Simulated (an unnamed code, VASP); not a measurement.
**Si: VASP beside the unnamed code**

The input INCAR:

```
SYSTEM = Si
PREC = Accurate
ENCUT = 520
EDIFF = 1E-7
ISMEAR = 0
SIGMA = 0.15
LREAL = .False.
LASPH = .True.
NELM = 60
ALGO = Normal
ISIF = 2
LWAVE = .False.
LCHARG = .True.
LELF = .True.
LVHAR = .True.
NBANDS = 26
```

KPOINTS

```
Automatic mesh
0
Gamma
  8 8 8
  0 0 0
```

Contents of POSCAR:

```
Si
1.0
   -3.1195098161      3.1195098161      3.2836945433
    3.1195098161     -3.1195098161      3.2836945433
    3.1195098161      3.1195098161     -3.2836945433
Si
8
Direct
    0.2044837085      0.2044837085      0.2044837085
    0.5000000000      0.0000000000      0.2955162915
    0.2955162915      0.5000000000      0.0000000000
    0.0000000000      0.2955162915      0.5000000000
    0.7955162915      0.7955162915      0.7955162915
    0.5000000000      0.0000000000      0.7044837085
    0.7044837085      0.5000000000      0.0000000000
    0.0000000000      0.7044837085      0.5000000000
```

Input for the unnamed code:

```yaml
crystal:
  lattice:
    - [-3.1195098161, 3.1195098161, 3.2836945433]
    - [3.1195098161, -3.1195098161, 3.2836945433]
    - [3.1195098161, 3.1195098161, -3.2836945433]
  atoms:
    - { symbol: Si, position: [0.2044837085, 0.2044837085, 0.2044837085] }
    - { symbol: Si, position: [0.5, 0.0, 0.2955162915] }
    - { symbol: Si, position: [0.2955162915, 0.5, 0.0] }
    - { symbol: Si, position: [0.0, 0.2955162915, 0.5] }
    - { symbol: Si, position: [0.7955162915, 0.7955162915, 0.7955162915] }
    - { symbol: Si, position: [0.5, 0.0, 0.7044837085] }
    - { symbol: Si, position: [0.7044837085, 0.5, 0.0] }
    - { symbol: Si, position: [0.0, 0.7044837085, 0.5] }
basis:
  ecutwfc: 420
kpoints:
  mp_grid: { grid: [8, 8, 8] }
hamiltonian:
  xc: lda
scf:
  occupations: { method: gaussian, width: 0.15 }
output:
  forces: true
  stress: true
  eigenvalues: true
  write_density: true
  write_potential: true
  elf: true
  volumetric_format: npy
```

Change from the starting cell: strain -0.0500 x Voigt [1, 1, 0, 0, 0, 0], atoms carried along.

Alike in both runs: task single point; functional LDA; k mesh 8 × 8 × 8; occupations gaussian, width 0.15 eV; no spin polarisation.

```csv
,VASP,unnamed code
version,VASP 6.6.1,unnamed code
potentials or method,"VASP PAW LDA potentials, release 64 (Si)","scalar-relativistic, plane waves, PAW"
plane-wave cutoff (eV),520,420
valence electrons in the cell,32,32
```

|  | VASP | unnamed code | unnamed code less VASP |
| --- | --- | --- | --- |
| gap on the k mesh at the Fermi level (eV) | none | none | - |
| pressure (GPa) | 13.5 | 13.4 | -0.09 |
| traceless stress, the component that is largest in VASP (GPa) | -6.26 | -6.24 | +0.017 |
| rms of the force components (eV/Å) | 0.437 | 0.432 | -0.0050 |

LDA's correlation is that of Perdew and Zunger in VASP and of Perdew and Wang (1992) in the unnamed code. Atom by atom the forces differ by 0.006 eV/Å (rms over components). A gap of «none» marks a metal or a gap that the smearing closes.

How long it took:

|  | VASP | unnamed code |
| --- | --- | --- |
| wall time | not given | 15 s |
| run on | 1 core | 2 threads |
| processor | Intel Xeon Platinum 8488C (Sapphire Rapids) | AMD EPYC 7R43 (Zen 3) |
| launch command | `mpirun -np 1 vasp_std > vasp.out` | `dft run input.yaml --threads 2 --pin off --max-ram 5120MiB --backend cpu --events-out ev --progress --plain --runs-dir out` |

Each run was timed once on a host shared with other jobs, which can slow it. A run may also have computed things that aren't shown. The unnamed code was a development build.
